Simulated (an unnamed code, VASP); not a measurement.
## CuO: VASP beside the unnamed code

File INCAR:

```
  PREC = Accurate
  ENCUT = 520
  EDIFF = 1E-7
  ISMEAR = -1
  SIGMA = 0.05
  LREAL = False
  LASPH = True
  NELM = 60
  ALGO = Normal
  ISIF = 2
  LWAVE = False
  LCHARG = True
  GGA = B5
  ALDAX = 1.0
  AGGAX = 1.0
  AGGAC = 1.0
  ALDAC = 0.0
  LELF = True
  LVHAR = True
  NBANDS = 25
```

Contents of KPOINTS:

```
Automatic mesh
0
Gamma
  10 10 5
```

Contents of POSCAR:

```
CuO
1.0
    2.3446497600     -1.7133998200      0.0000000000
    2.3446497600      1.7133998200      0.0000000000
   -0.8605499100      0.0000000000      5.0594394800
Cu O
2 2
Direct
    0.0032000000      0.4968000000      0.0000000000
    0.4968000000      0.0032000000      0.5000000000
    0.5714000000      0.4056000000      0.2537000000
    0.4056000000      0.5714000000      0.7537000000
```

The input input.yaml:

```yaml
crystal:
  lattice:
    - [2.34464976, -1.71339982, 0.0]
    - [2.34464976, 1.71339982, 0.0]
    - [-0.86054991, 0.0, 5.05943948]
  atoms:
    - { symbol: Cu, position: [0.0032, 0.4968, 0.0] }
    - { symbol: Cu, position: [0.4968, 0.0032, 0.5] }
    - { symbol: O, position: [0.5714, 0.4056, 0.2537] }
    - { symbol: O, position: [0.4056, 0.5714, 0.7537] }
hamiltonian:
  xc: blyp
  pseudopotentials: { kind: paw }
kpoints:
  mp_grid: { grid: [10, 10, 5] }
  band_path:
    path:
      - [[0.0, 0.0, 0.0], [-0.5, -0.5, 0.0], [-0.5249461988, -0.5249461988, 0.3256423996], [-0.5, -0.5, 0.5], [-0.6336779992, -0.3663220008, 0.5]]
      - [[-0.3663220008, 0.3663220008, 0.5], [0.0, 0.0, 0.5], [-0.4750538012, -0.4750538012, 0.6743576004]]
      - [[-0.5, -0.5, 0.0], [-0.612631459, -0.387368541, 0.0]]
      - [[-0.387368541, 0.387368541, 0.0], [0.0, 0.0, 0.0], [-0.5, 0.0, 0.0]]
      - [[-0.5, 0.0, 0.5], [0.0, 0.0, 0.0]]
    npoints: 14
scf:
  occupations: { method: fermi_dirac, width: 0.05 }
  n_extra_bands: 10
output:
  forces: true
  stress: true
  eigenvalues: true
  fatbands: true
```

Alike in both runs: functional BLYP; k mesh 10 × 10 × 5; occupations fermi-dirac, width 0.05 eV; no spin polarisation.

|  | VASP | unnamed code |
| --- | --- | --- |
| version | VASP 6.6.1 | unnamed code |
| potentials or method | VASP PAW PBE potentials, release 64 (Cu, O) | unnamed-code PAW |
| plane-wave cutoff (eV) | 520 | 420 |
| valence electrons in the cell | 34 | 50 |
| task | single point | band structure |

VASP gave:

```
gap on the k mesh at the Fermi level (eV)                     : none
pressure (GPa)                                                : 13.3
traceless stress, the component that is largest in VASP (GPa) : -2.03
rms of the force components (eV/Å)                            : 0.459
```

Task: What did the unnamed code give for the same quantities?

Result: gap on the k mesh at the Fermi level (eV): none; pressure (GPa): 12.4; traceless stress, the component that is largest in VASP (GPa): -1.92; rms of the force components (eV/Å): 0.440.

VASP's potentials were made for PBE, not for BLYP. Atom by atom the forces differ by 0.031 eV/Å (rms over components). A gap of «none» marks a metal or a gap that the smearing closes. VASP's potentials hold 34 valence electrons a cell and the unnamed code's 50, so a difference there can come from the potentials and not from the codes.

Run times:

- unnamed code: 19 s of wall time on 2 threads of an Arm Neoverse V2, started by `dft run input.yaml --threads 2 --pin off --max-ram 5632MiB --backend cpu --events-out ev --progress --plain --runs-dir out`.

Each run was timed once on a host shared with other jobs, which can slow it. A time includes anything else that the run computed. The unnamed code was a development build. These times show the scale of the cost.
